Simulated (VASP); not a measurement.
Input of a VASP 6.6.1 run:

File INCAR:

```
PREC     = Accurate       # precision mode
ENCUT    = 500            # plane-wave cutoff, eV
EDIFF    = 1E-7           # SCF threshold, eV
ISMEAR   = 0              # smearing method
SIGMA    = 0.1            # smearing width, eV
LREAL    = False          # projectors in reciprocal space
LASPH    = True           # aspherical terms in the spheres
NELM     = 200            # most SCF steps
ALGO     = Normal         # electronic algorithm
ISIF     = 3              # what is computed and relaxed
LWAVE    = False          # write WAVECAR
LCHARG   = False          # write CHGCAR
GGA      = PE             # functional
IBRION   = 2              # ionic algorithm
NSW      = 100            # ionic steps
EDIFFG   = -0.01          # ionic threshold
GGA_COMPAT= False        
NELMIN   = 4            
LMAXMIX  = 6              # l up to which the mixer works
```

Contents of KPOINTS:

```
regular mesh
0
Gamma
  6 6 6
```

The input POSCAR:

```
Er3Se
1.0
    6.1305741400      0.0000000000      0.0000000000
    0.0000000000      6.1305741400      0.0000000000
    0.0000000000      0.0000000000      6.1305741400
Er Se
6 2
Direct
    0.2500000000      0.0000000000      0.5000000000
    0.5000000000      0.7500000000      0.0000000000
    0.7500000000      0.0000000000      0.5000000000
    0.5000000000      0.2500000000      0.0000000000
    0.0000000000      0.5000000000      0.7500000000
    0.0000000000      0.5000000000      0.2500000000
    0.0000000000      0.0000000000      0.0000000000
    0.5000000000      0.5000000000      0.5000000000
```

Potentials or basis: VASP PAW PBE potentials, release 64 (Er_3, Se), 4f in core.

Run with:

```sh
$ cat potpaw_PBE.64/Er_3/POTCAR potpaw_PBE.64/Se/POTCAR > POTCAR
$ mpirun -np 1 vasp_std > vasp.out
```

Estimate the band gap on the k mesh.

zero (bands 33 and 34 overlap by 1.21 eV).

What does it give for the space group after relaxing (to 0.1 Å)?

Pm-3n (No. 223).

Predict the relaxed cell.

a = 5.984 Å, b = 5.984 Å, c = 5.984 Å, α = 90.00°, β = 90.00°, γ = 90.00°.

Final structure:
```
CELL_PARAMETERS angstrom
5.98435 0.00000 0.00000
0.00000 5.98435 0.00000
0.00000 0.00000 5.98435
ATOMIC_POSITIONS crystal
Er 0.25000 0.00000 0.50000
Er 0.50000 0.75000 0.00000
Er 0.75000 0.00000 0.50000
Er 0.50000 0.25000 0.00000
Er 0.00000 0.50000 0.75000
Er 0.00000 0.50000 0.25000
Se 0.00000 0.00000 0.00000
Se 0.50000 0.50000 0.50000
```

Caveat: spin-orbit coupling is left out, which moves the levels of the heavy elements; the 4f electrons are frozen in the core, so they carry no moment and show no levels; the run has no spin polarisation. With open d or f shells a metallic result of PBE can be an artefact of self-interaction; +U or a hybrid may open a gap.

The PBE cell relaxation behind this (8 atoms in its input) took 6.3 min (wall time) on one MPI rank of AMD EPYC 9R45 (Zen 5). The host was shared with other jobs.
